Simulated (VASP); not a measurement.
A run of VASP 6.6.1:

Contents of INCAR:

```
ALGO     = Normal         # electronic algorithm
EDIFF    = 1E-6           # SCF threshold, eV
ENCUT    = 500            # plane-wave cutoff, eV
GGA      = PS             # functional
GGA_COMPAT= F            
ISIF     = 2              # what is computed and relaxed
ISMEAR   = -1             # smearing method
LASPH    = T              # aspherical terms in the spheres
LCHARG   = F              # write CHGCAR
LREAL    = F              # projectors in reciprocal space
LWAVE    = F              # write WAVECAR
NBANDS   = 12             # bands
NELM     = 120            # most SCF steps
PREC     = Accurate       # precision mode
SIGMA    = 0.05           # smearing width, eV
```

KPOINTS

```
k-points
0
Gamma
  17 17 17
```

POSCAR

```
Ag
1.0
    0.0000000000      1.9674692580      1.9674692580
    1.9674692580      0.0000000000      1.9674692580
    1.9674692580      1.9674692580      0.0000000000
Ag
1
Direct
    0.0000000000      0.0000000000      0.0000000000
```

Potentials or basis: VASP PAW PBE potentials, release 64 (Ag).

Run with:

```sh
$ cat potpaw_PBE.64/Ag/POTCAR > POTCAR
$ mpirun -np 1 vasp_std > vasp.out
```

Hardware: 1 thread of Intel Xeon 8481C (shared host).

How long does it take, and how much memory?

It took 15 s on 1 thread of Intel Xeon 8481C (shared host), peak memory 0.14 GiB. Counts: scf iterations 11, k points 165.
